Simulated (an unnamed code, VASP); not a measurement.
Two plane-wave programs on Ti4Al

The input INCAR:

```
SYSTEM = Ti4Al
PREC = Accurate
ENCUT = 600
EDIFF = 1E-6
ISMEAR = 0
SIGMA = 0.1
LREAL = .FALSE.
LASPH = .TRUE.
NELM = 100
ALGO = Normal
ISIF = 3
LWAVE = .FALSE.
LCHARG = .FALSE.
GGA = PE
IBRION = 2
NSW = 90
EDIFFG = -0.04
```

The input KPOINTS:

```
regular mesh
0
G
  6 6 6
  0 0 0
```

The input POSCAR:

```
Ti4Al
1.0
   -2.6094605700      2.6094605700      2.6094605700
    2.6094605700     -2.6094605700      2.6094605700
    2.6094605700      2.6094605700     -2.6094605700
Ti Al
4 1
Direct
    0.0000000000      0.0000000000      0.5000000000
    0.0000000000      0.5000000000      0.0000000000
    0.5000000000      0.0000000000      0.0000000000
    0.5000000000      0.5000000000      0.5000000000
    0.0000000000      0.0000000000      0.0000000000
```

Input for the unnamed code:

```yaml
crystal:
  lattice:
    - [-2.60946057, 2.60946057, 2.60946057]
    - [2.60946057, -2.60946057, 2.60946057]
    - [2.60946057, 2.60946057, -2.60946057]
  atoms:
    - { symbol: Ti, position: [0.0, 0.0, 0.5] }
    - { symbol: Ti, position: [0.0, 0.5, 0.0] }
    - { symbol: Ti, position: [0.5, 0.0, 0.0] }
    - { symbol: Ti, position: [0.5, 0.5, 0.5] }
    - { symbol: Al, position: [0.0, 0.0, 0.0] }
basis:
  ecutwfc: 420
kpoints:
  mp_grid: { grid: [6, 6, 6] }
hamiltonian:
  xc: pbe
scf:
  occupations: { method: gaussian, width: 0.1 }
  lower_state_search: "off"
output:
  forces: true
  stress: true
  eigenvalues: true
relax:
  adjacent_minimum: "off"
  f_tol: 0.04
  max_steps: 70
  cell: { stress_tol: 0.4 }
```

Change from the starting cell: species swapped into the MnGa4 type (Im-3m, No. 229).

Alike in both runs: task relaxation of cell and atoms; functional PBE; k mesh 6 × 6 × 6; occupations gaussian, width 0.1 eV; no spin polarisation.

```csv
,VASP,unnamed code
version,VASP 6.6.1,unnamed code
potentials or method,"VASP PAW PBE potentials, release 64 (Ti_sv, Al), cutoff 600 eV","scalar-relativistic, plane waves, PAW"
valence electrons in the cell,51,51
```

|  | VASP | unnamed code | unnamed code less VASP |
| --- | --- | --- | --- |
| gap on the k mesh at the Fermi level, each at its own relaxed structure (eV) | none | none | - |
| relaxed volume (Å³/atom) | 20.41 | 20.32 | -0.093 |
| relaxed cell length with the largest relative difference (Å) | 5.099 | 5.091 | -0.0077 |

A gap of «none» marks a metal or a gap that the smearing closes.

Noted on VASP's run: the volume moved by over 15 %.

Time and hardware:

|  | unnamed code | VASP |
| --- | --- | --- |
| wall time | 14 s | not given |
| run on | 1 thread | 1 core |
| processor | Intel Xeon 6975P-C (Granite Rapids) | Intel Xeon Platinum 8488C (Sapphire Rapids) |
| launch command | `dft run input.yaml --threads 1 --pin off --max-ram 2048MiB --backend cpu --events-out ev --progress --plain --runs-dir out` | `mpirun -np 1 vasp_std > vasp.out` |

Each time is that of a single run on a host shared with other jobs, which can slow it. The unnamed code's time covers its whole relaxation, of 8 steps. The unnamed code was a development build. These times show the scale of the cost.
